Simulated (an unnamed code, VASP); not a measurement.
# Two plane-wave programs on YbH3

The input INCAR:

```
PREC = Accurate ; ENCUT = 520
EDIFF = 1E-6 ; ISMEAR = 0
SIGMA = 0.05 ; LREAL = False
LASPH = True ; NELM = 150
ALGO = Normal ; ISIF = 2
LWAVE = False ; LCHARG = False
MAGMOM = 0 0 0 0 0 0 0 0 0 0 0 0 ; LORBIT = 11
LSORBIT = True ; GGA_COMPAT = False
LORBMOM = True ; LMAXMIX = 6
GGA = PE ; NBANDS = 41
```

KPOINTS

```
Automatic mesh
0
Gamma
  10 10 10
```

Contents of POSCAR:

```
YbH3
1.0
    0.0000000000      2.5413019424      2.5413019424
    2.5413019424      0.0000000000      2.5413019424
    2.5413019424      2.5413019424      0.0000000000
Yb H
1 3
Direct
    0.0000000000      0.0000000000      0.0000000000
    0.5000000000      0.5000000000      0.5000000000
    0.2500000000      0.2500000000      0.2500000000
    0.7500000000      0.7500000000      0.7500000000
```

Input for the unnamed code:

```yaml
crystal:
  lattice:
    - [0.0, 2.5413019424, 2.5413019424]
    - [2.5413019424, 0.0, 2.5413019424]
    - [2.5413019424, 2.5413019424, 0.0]
  atoms:
    - { symbol: Yb, position: [0.0, 0.0, 0.0] }
    - { symbol: H, position: [0.5, 0.5, 0.5] }
    - { symbol: H, position: [0.25, 0.25, 0.25] }
    - { symbol: H, position: [0.75, 0.75, 0.75] }
basis:
  ecutwfc: 420
  ecutrho_ratio: 4
kpoints:
  mp_grid: { grid: [10, 10, 10] }
hamiltonian:
  xc: pbe
scf:
  occupations: { method: gaussian, width: 0.05 }
output:
  forces: true
  stress: true
  eigenvalues: true
  populations: true
  hubbard: { sites: [{ species: Yb, l: f }] }
  dos: { projected: true, de: 0.02 }
  write_density: true
  write_potential: true
  elf: true
  volumetric_format: npy
magnetization:
  noncollinear: true
  spin_orbit: true
```

Alike in both runs: task single point; functional PBE; k mesh 10 × 10 × 10; occupations gaussian, width 0.05 eV; non-collinear spin, spin-orbit coupling.

|  | VASP | unnamed code |
| --- | --- | --- |
| version | VASP 6.6.1 | unnamed code |
| potentials or method | VASP PAW PBE potentials, release 64 (Yb, H) | plane waves, PAW |
| plane-wave cutoff (eV) | 520 | 420 |
| valence electrons in the cell | 27 | 27 |

```tsv
	VASP	unnamed code	unnamed code less VASP
pressure (GPa)	-0.9	-0.6	+0.22
```

Run times:

- unnamed code: 3.8 s of wall time on 2 threads of an AMD EPYC 9R45 (Zen 5), started by `dft run input.yaml --threads 2 --pin off --max-ram 2662MiB --backend cpu --events-out ev --progress --plain --runs-dir out`.

Each run was timed once on a shared host, so it is rough. A run may also have computed things that aren't shown. The unnamed code was a development build. These times show the scale of the cost.
